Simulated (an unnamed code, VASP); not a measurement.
**BAs: VASP beside the unnamed code**

Contents of INCAR:

```
SYSTEM = BAs
PREC = Accurate ; ENCUT = 600
EDIFF = 1E-6 ; ISMEAR = 0
SIGMA = 0.1 ; LREAL = .False.
LASPH = .True. ; NELM = 60
ALGO = Normal ; ISIF = 3
LWAVE = .False. ; LCHARG = .False.
GGA = PE ; IBRION = 2
NSW = 100 ; EDIFFG = -0.01
```

Contents of KPOINTS:

```
Automatic mesh
0
Gamma
  24 24 18
  0 0 0
```

Contents of POSCAR:

```
BAs
1.0
    3.1160105200      0.0000000000      0.0000000000
   -1.5580052600      2.6985442700      0.0000000000
    0.0000000000      0.0000000000      3.0410719500
B As
1 1
Direct
    0.6666666700      0.3333333300      0.5000000000
    0.0000000000      0.0000000000      0.0000000000
```

Input for the unnamed code:

```yaml
crystal:
  lattice:
    - [3.11601052, 0.0, 0.0]
    - [-1.55800526, 2.69854427, 0.0]
    - [0.0, 0.0, 3.04107195]
  atoms:
    - { symbol: B, position: [0.66666667, 0.33333333, 0.5] }
    - { symbol: As, position: [0.0, 0.0, 0.0] }
basis:
  ecutwfc: 420
kpoints:
  mp_grid: { grid: [24, 24, 18] }
hamiltonian:
  xc: pbe
scf:
  occupations: { method: gaussian, width: 0.1 }
output:
  forces: true
  stress: true
  eigenvalues: true
  write_density: true
  write_potential: true
  elf: true
  volumetric_format: npy
relax:
  adjacent_minimum: "off"
  f_tol: 0.01
  max_steps: 80
  cell: { stress_tol: 0.05 }
```

Change from the starting cell: species swapped into the WC type (P-6m2, No. 187).

Alike in both runs: task relaxation of cell and atoms; functional PBE; k mesh 24 × 24 × 18; occupations gaussian, width 0.1 eV; no spin polarisation.

|  | VASP | unnamed code |
| --- | --- | --- |
| version | VASP 6.6.1 | unnamed code |
| potentials or method | VASP PAW PBE potentials, release 64 (B, As) | scalar-relativistic, plane waves, PAW |
| plane-wave cutoff (eV) | 600 | 420 |
| valence electrons in the cell | 8 | 18 |

```tsv
	VASP	unnamed code	unnamed code less VASP
gap on the k mesh at the Fermi level, each at its own relaxed structure (eV)	none	none	-
relaxed volume (Å³/atom)	12.84	12.81	-0.034
relaxed length of the cell vector where the two differ most in proportion (Å)	3.199	3.195	-0.0041
```

A gap of «none» marks a metal or a gap that the smearing closes. VASP's potentials hold 8 valence electrons a cell and the unnamed code's 18, so a difference there can come from the potentials and not from the codes.

Cost of the runs:

|  | VASP | unnamed code |
| --- | --- | --- |
| wall time | not given | 5.2 min |
| run on | 1 core | 1 thread |
| processor | Intel Xeon 6975P-C (Granite Rapids) | Intel Xeon at 2.5 GHz (Skylake/Cascade Lake) |
| launch command | `mpirun -np 1 vasp_std > vasp.out` | `dft run input.yaml --threads 1 --pin off --max-ram 2560MiB --backend cpu --events-out ev --progress --plain --runs-dir out` |

Each run was timed once on a host shared with other jobs, which can slow it. The unnamed code's time covers its whole relaxation, of 5 steps. The unnamed code was a development build.
